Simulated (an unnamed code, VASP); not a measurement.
## Tl in VASP and in the unnamed code

```
Tl
1.0
    -1.68395    1.68395    2.49561
     1.68395   -1.68395    2.49561
     1.68395    1.68395   -2.49561
Tl
1
Cartesian
  0.0000 0.0000 0.0000
```

Alike in both runs: functional PBEsol; k mesh 24 × 24 × 24; occupations gaussian, width 0.1 eV; no spin polarisation.

The unnamed code relaxed the structure, and its values are those at the end. VASP's run is a single point on that final structure, the one shown.

|  | VASP | unnamed code |
| --- | --- | --- |
| version | VASP 6.6.1 | unnamed code |
| potentials or method | VASP PAW PBE potentials, release 64 (Tl_d) | scalar-relativistic, plane waves, PAW |
| plane-wave cutoff (eV) | 520 | 420 |
| valence electrons in the cell | 13 | 13 |

```csv
,VASP,unnamed code,unnamed code less VASP
gap on the k mesh at the Fermi level (eV),none,none,-
pressure (GPa),0.0,0.0,+0.05
```

VASP's potentials were made for PBE, not for PBEsol. A gap of «none» marks a metal or a gap that the smearing closes.

Spin-orbit coupling is off throughout.
